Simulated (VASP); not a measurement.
Set up this calculation in VASP 6.6.1, as the native input.

| Property | Result |
| --- | --- |
| Task | single point |
| Functional | HSE06 |
| Potentials or basis | VASP PAW PBE potentials, release 64 (Si) |
| Cutoff | 400 eV |
| k mesh | 4 × 4 × 4 |
| Occupations | gaussian, width 0.01 eV |
| Spin | no spin polarisation |
| Dipole correction | no |
| Grid for exact exchange (PRECFOCK) | Normal |
| Further INCAR settings | ALGO = Normal; EDIFF = 1e-06; NBANDS = 11 |
| Share of exact exchange | 0.25 |
| Screening parameter | 0.2079 1/Å |

Si:

```
Si
1.0
     0.00000    2.72212    2.72212
     2.72212    0.00000    2.72212
     2.72212    2.72212    0.00000
Si
2
Direct
  0.25000 0.25000 0.25000
  0.00000 0.00000 0.00000
```

These files were run (other wordings do the same):

POSCAR

```
Si
1.0
    0.0000000000      2.7221197381      2.7221197381
    2.7221197381      0.0000000000      2.7221197381
    2.7221197381      2.7221197381      0.0000000000
Si
2
Direct
    0.2500000000      0.2500000000      0.2500000000
    0.0000000000      0.0000000000      0.0000000000
```

INCAR.step1

```
ALGO = Normal
EDIFF = 1E-5
ENCUT = 400
GGA = PE
GGA_COMPAT = False
ISIF = 2
ISMEAR = 0
LASPH = True
LCHARG = False
LREAL = False
LWAVE = True
NBANDS = 11
NELM = 120
PREC = Accurate
SIGMA = 0.01
```

INCAR.step2

```
ALGO = Normal
EDIFF = 1E-6
ENCUT = 400
GGA = PE
GGA_COMPAT = False
HFSCREEN = 0.2079
ISIF = 2
ISMEAR = 0
ISTART = 1
LASPH = True
LCHARG = False
LHFCALC = True
LREAL = False
LWAVE = False
NBANDS = 11
NELM = 120
PREC = Accurate
PRECFOCK = Normal
SIGMA = 0.01
```

KPOINTS

```
k-points
0
Gamma
  4 4 4
```

Potentials or basis: VASP PAW PBE potentials, release 64 (Si).

Launch:

```sh
$ cat potpaw_PBE.64/Si/POTCAR > POTCAR
$ cp INCAR.step1 INCAR
$ mpirun -np 1 vasp_std > vasp.out
$ cp INCAR.step2 INCAR
$ mpirun -np 1 vasp_std > vasp.out
```

It gave:

```yaml
Pressure: 0.0 GPa
Band_gap_on_the_k_mesh: 1.34 eV (least direct gap 3.35 eV)
```

Caveat: the k points lie up to 0.50 Å⁻¹ apart; the PAW data sets were made with another functional, which shifts forces and pressure a little.

Wall time 54 s on 1 thread of Intel Xeon 8481C, on a shared host, peak memory 0.24 GiB.
